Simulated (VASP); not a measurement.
# Cd in VASP: notebook, part 2 of 2

VASP 6.6.1.

### Step 3. Single point, r2SCAN

POSCAR reads:

```
Cd
1.0
    2.9790740465      0.0000000000      0.0000000000
   -1.4895370232      2.5799538040      0.0000000000
    0.0000000000      0.0000000000     27.3874000000
Cd
5
Direct
    0.0000000000      0.0000000000      0.2989574741
    0.3333333333      0.6666666667      0.4006004524
    0.0000000000      0.0000000000      0.4999997351
    0.3333333333      0.6666666667      0.5993996487
    0.0000000000      0.0000000000      0.7010426895
```

INCAR.step1 reads:

```
SYSTEM = Cd
PREC     = Accurate       ! precision mode
ENCUT    = 520            ! plane-wave cutoff, eV
ISMEAR   = -1             ! smearing method
SIGMA    = 0.1            ! smearing width, eV
LREAL    = .False.        ! projectors in reciprocal space
LASPH    = .True.         ! aspherical terms in the spheres
NELM     = 100            ! most SCF steps
LDIPOL   = .True.       
IDIPOL   = 3            
DIPOL    = 0.5 0.5 0.500
NBANDS   = 38             ! bands
GGA      = PE             ! functional
ALGO     = Normal         ! electronic algorithm
EDIFF    = 1E-4           ! SCF threshold, eV
LWAVE    = .True.         ! write WAVECAR
LCHARG   = .False.        ! write CHGCAR
```

INCAR.step2 reads:

```
SYSTEM = Cd
PREC     = Accurate       ! precision mode
ENCUT    = 520            ! plane-wave cutoff, eV
EDIFF    = 1E-6           ! SCF threshold, eV
ISMEAR   = -1             ! smearing method
SIGMA    = 0.1            ! smearing width, eV
LREAL    = .False.        ! projectors in reciprocal space
LASPH    = .True.         ! aspherical terms in the spheres
NELM     = 100            ! most SCF steps
ALGO     = Normal         ! electronic algorithm
ISIF     = 2              ! what is computed and relaxed
LWAVE    = .False.        ! write WAVECAR
LCHARG   = .False.        ! write CHGCAR
LDIPOL   = .True.       
IDIPOL   = 3            
DIPOL    = 0.5 0.5 0.500
METAGGA  = R2SCAN         ! meta-GGA
LMIXTAU  = .True.       
NBANDS   = 38             ! bands
ISTART   = 1
```

KPOINTS reads:

```
Automatic mesh
0
Gamma
  16 16 1
  0 0 0
```

Potentials or basis: VASP PAW PBE potentials, release 64 (Cd).

On the command line:

```sh
cat potpaw_PBE.64/Cd/POTCAR > POTCAR
cp INCAR.step1 INCAR
mpirun -np 1 vasp_std > vasp.out
cp INCAR.step2 INCAR
mpirun -np 1 vasp_std > vasp.out
```

OUTCAR:

```text
SYSTEM = Cd
   PREC = Accurate
   ENCUT = 520
   EDIFF = 1E-6
   ISMEAR = -1
   LREAL = .False.
   LASPH = .True.
   NELM = 100
   ISIF = 2
   METAGGA = R2SCAN
   ISTART = 1

 ion  position               nearest neighbor table
   1  0.000  0.000  0.299-   2 3.27   2 3.27   2 3.27
   2  0.333  0.667  0.401-   3 3.22   3 3.22   3 3.22   1 3.27   1 3.27   1 3.27
   3  0.000  0.000  0.500-   2 3.22   2 3.22   2 3.22   4 3.22   4 3.22   4 3.22
   4  0.333  0.667  0.599-   3 3.22   3 3.22   3 3.22   5 3.27   5 3.27   5 3.27
   5  0.000  0.000  0.701-   4 3.27   4 3.27   4 3.27

  LATTYP: Found a hexagonal cell.
 ALAT       =     2.9790740465
 C/A-ratio  =     9.1932592384

  Lattice vectors:

 A1 = (   2.9790740465,   0.0000000000,   0.0000000000)
 A2 = (  -1.4895370232,   2.5799538040,   0.0000000000)
 A3 = (   0.0000000000,   0.0000000000,  27.3874000000)

Analysis of symmetry for initial positions (statically):
=====================================================================
 Subroutine PRICEL returns:
 Original cell was already a primitive cell.

 Routine SETGRP: Setting up the symmetry group for a
 hexagonal supercell.

 Subroutine GETGRP returns: Found 12 space group operations
 (whereof 12 operations were pure point group operations)
 out of a pool of 24 trial point group operations.

The static configuration has the point symmetry D_3h.

Analysis of symmetry for dynamics (positions and initial velocities):
=====================================================================
 Subroutine PRICEL returns:
 Original cell was already a primitive cell.

 Routine SETGRP: Setting up the symmetry group for a
 hexagonal supercell.

 Subroutine GETGRP returns: Found 12 space group operations
 (whereof 12 operations were pure point group operations)
 out of a pool of 24 trial point group operations.

The dynamic configuration has the point symmetry D_3h.

 Subroutine INISYM returns: Found 12 space group operations
 (whereof 12 operations are pure point group operations),
 and found     1 'primitive' translations

[... 125 lines left out ...]
   METAGGA = R2SCAN    functional components
   LHFCALC =     F    Hartree Fock is set to
   AEXX    =    0.0000 exact exchange contribution
   IVDW    =     0    specifies the selected vdW correction
   LEPSILON=     F    determine dielectric tensor
   LRPA    =     F    only Hartree local field effects (RPA)
 non-spin polarized calculation
  energy-cutoff  :      520.00
  volume of cell :      210.50
 maximum number of plane-waves:      5777
 NGX is ok and might be reduce to    24

 number of electron      59.9999988 magnetization

 dipolmoment           0.000000      0.000000      0.000000 electrons x Angstroem

 Free energy of the ion-electron system (eV)
  ---------------------------------------------------
  ext. energy  EPLUGINS =         0.00000000
  ---------------------------------------------------
  free energy    TOTEN  =      -100.23916637 eV

  energy without entropy =     -100.20444863  energy(sigma->0) =     -100.22180750

 E-fermi :  -0.2852     XC(G=0):  -6.4970

 val. band max:       -0.3584506758   @ k =   0.3750   0.2500   0.0000
 cond. band min:      -0.2677634863   @ k =   0.0000   0.0000   0.0000
 fundamental gap:      0.0906871895
 Fermi energy:        -0.2851674362

 k-point     1 :       0.0000    0.0000    0.0000
  band No.  band energies     occupation
      1     -10.7648      2.00000
      2     -10.6362      2.00000
      3     -10.5417      2.00000
      4     -10.4358      2.00000
      5     -10.4195      2.00000
      6     -10.1168      2.00000
[... 973 lines left out ...]
     37       5.0765      0.00000
     38       5.3836      0.00000

 [... further k-points ...]

------------------------ aborting loop because EDIFF is reached ----------------------------------------

 vacuum level on the upper side and lower side of the slab       (xc-potential included)         0.019         0.019

  FORCE on cell =-STRESS in cart. coord.  units (eV):
  Direction    XX          YY          ZZ          XY          YZ          ZX
  --------------------------------------------------------------------------------------
  -------------------------------------------------------------------------------------
  Total        0.2570056      0.2570056      0.1889171      0.0000000      0.0000000      0.0000000
  in kB        1.9561814      1.9561814      1.4379300      0.0000000      0.0000000      0.0000000
  external PRESSURE =       1.7834310 kB  Pullay stress =       0.0000000 kB

 VOLUME and BASIS-vectors are now :
 -----------------------------------------------------------------------------
  energy-cutoff  :      520.00
  volume of cell :      210.50
      direct lattice vectors                 reciprocal lattice vectors
     2.979074047  0.000000000  0.000000000     0.335674772  0.193801920  0.000000000
    -1.489537023  2.579953804  0.000000000     0.000000000  0.387603839  0.000000000
     0.000000000  0.000000000 27.387400000     0.000000000  0.000000000  0.036513141

 POSITION                                       TOTAL-FORCE (eV/Angst)
 -----------------------------------------------------------------------------------
      0.00000      0.00000      8.18767        -0.000000     -0.000000     -0.014922
     -0.00000      1.71997     10.97140         0.000000      0.000000     -0.002904
      0.00000      0.00000     13.69369         0.000000     -0.000000     -0.000000
     -0.00000      1.71997     16.41600         0.000000      0.000000      0.002904
      0.00000      0.00000     19.19974        -0.000000     -0.000000      0.014922
 -----------------------------------------------------------------------------------
    total drift:                                0.000001     -0.000000      0.000042

  FREE ENERGIE OF THE ION-ELECTRON SYSTEM (eV)
  ---------------------------------------------------
  free  energy   TOTEN  =      -100.2391663733 eV

  energy  without entropy=     -100.2044486314  energy(sigma->0) =     -100.22180750

 vacuum level on the upper side and lower side of the slab         3.479         3.479
```

Wall time 20 min (1 thread of Intel Xeon Platinum 8259CL at 2.50GHz (Skylake/Cascade Lake), shared host); peak memory 0.48 GiB.

What came out:

* Free energy: -100.2392 eV
* Largest force: 0.015 eV/Å
* Band gap on the k mesh: zero (bands 30 and 31 overlap by 3.34 eV)

Forces in eV/Å, atoms in the order of the input:
```
Cd   0.000  0.000 -0.015
Cd   0.000  0.000 -0.003
Cd   0.000  0.000  0.000
Cd   0.000  0.000  0.003
Cd   0.000  0.000  0.015
```

Caveat: the PAW data sets were made with another functional, which shifts forces and pressure a little.

The gap in the log of VASP goes by the Fermi energy; the results here count the filled bands.